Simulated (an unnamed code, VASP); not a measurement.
One calculation of AsP, two programs

The input POSCAR:

```
AsP
1.0
    4.7022520427      0.0000000000      0.0000000000
    0.0000000000      3.4716105722      0.0000000000
    0.0000000000      0.0000000000     28.0432856028
P As
2 2
Direct
    0.0697900940      0.0000000000      0.3764828787
    0.9302099060      0.0000000000      0.3010411557
    0.4050049769      0.5000000000      0.3804526481
    0.5949950231      0.5000000000      0.2970713863
```

The input INCAR.step1:

```
SYSTEM = AsP
PREC = Accurate ; ENCUT = 400
EDIFF = 1E-5 ; ISMEAR = 0
SIGMA = 0.01 ; LREAL = .FALSE.
LASPH = .TRUE. ; NELM = 120
ALGO = Normal ; ISIF = 2
LWAVE = .TRUE. ; LDIPOL = .TRUE.
IDIPOL = 3 ; DIPOL = 0.5 0.5 0.339
NBANDS = 18 ; GGA = PE
GGA_COMPAT = .FALSE. ; NELMDL = -8
```

File INCAR.step2:

```
SYSTEM = AsP
PREC = Accurate ; ENCUT = 400
EDIFF = 1E-6 ; ISMEAR = 0
SIGMA = 0.01 ; LREAL = .FALSE.
LASPH = .TRUE. ; NELM = 120
ALGO = Normal ; ISIF = 2
LWAVE = .FALSE. ; LCHARG = .TRUE.
LDIPOL = .TRUE. ; IDIPOL = 3
DIPOL = 0.5 0.5 0.339 ; GGA = PE
LHFCALC = .TRUE. ; HFSCREEN = 0.2079
PRECFOCK = Normal ; LELF = .TRUE.
LVHAR = .TRUE. ; LVACPOTAV = .TRUE.
NBANDS = 18 ; ISTART = 1
GGA_COMPAT = .FALSE.
```

Contents of KPOINTS:

```
regular mesh
0
G
  4 6 1
  0 0 0
```

Input for the unnamed code:

```yaml
crystal:
  lattice:
    - [4.7022520427, 0.0, 0.0]
    - [0.0, 3.4716105722, 0.0]
    - [0.0, 0.0, 28.0432856028]
  atoms:
    - { symbol: P, position: [0.069790094, 0.0, 0.3764828787] }
    - { symbol: As, position: [0.4050049769, 0.5, 0.3804526481] }
    - { symbol: As, position: [0.5949950231, 0.5, 0.2970713863] }
    - { symbol: P, position: [0.930209906, 0.0, 0.3010411557] }
  periodic: [true, true, false]
kpoints:
  mp_grid: { grid: [4, 6, 1] }
  band_path:
    path: [[0.0, 0.0, 0.0], [0.5, 0.0, 0.0], [0.5, 0.5, 0.0], [0.0, 0.5, 0.0]]
    npoints: 1
hamiltonian:
  xc: hse06
scf:
  occupations: { method: fixed }
  n_extra_bands: 5
output:
  forces: true
  stress: true
  eigenvalues: true
```

Alike in both runs: task single point; functional HSE06; k mesh 4 × 6 × 1; no spin polarisation.

|  | VASP | unnamed code |
| --- | --- | --- |
| version | VASP 6.6.1 | unnamed code |
| potentials or method | VASP PAW PBE potentials, release 64 (P, As) | plane waves, PAW |
| plane-wave cutoff (eV) | 400 | 420 |
| occupations | gaussian, width 0.01 eV | fixed |
| valence electrons in the cell | 20 | 40 |

VASP gave:

| Property | Result |
| --- | --- |
| gap on the k mesh at the Fermi level (eV) | 1.61 |
| rms of the force components (eV/Å) | 0.080 |

What did the unnamed code give for the same quantities?

gap on the k mesh at the Fermi level (eV): 1.60; rms of the force components (eV/Å): 0.060.

VASP's potentials hold 20 valence electrons a cell and the unnamed code's 40, so a difference there can come from the potentials and not from the codes. The unnamed code's warnings: stress exchange threshold loose, stress scf threshold loose.

How long it took:

|  | unnamed code | VASP |
| --- | --- | --- |
| wall time | 75 s | not given |
| run on | 2 threads | 1 core |
| processor | AMD EPYC 7R13 (Zen 3) | Intel Xeon Platinum 8488C (Sapphire Rapids) |
| GPUs | 1 NVIDIA H100 GPU | none |
| launch command | not recorded | `mpirun -np 1 vasp_std > vasp.out` |

Each run was timed once on a host shared with other jobs, which can slow it. A time includes anything else that the run computed. The unnamed code was a development build.
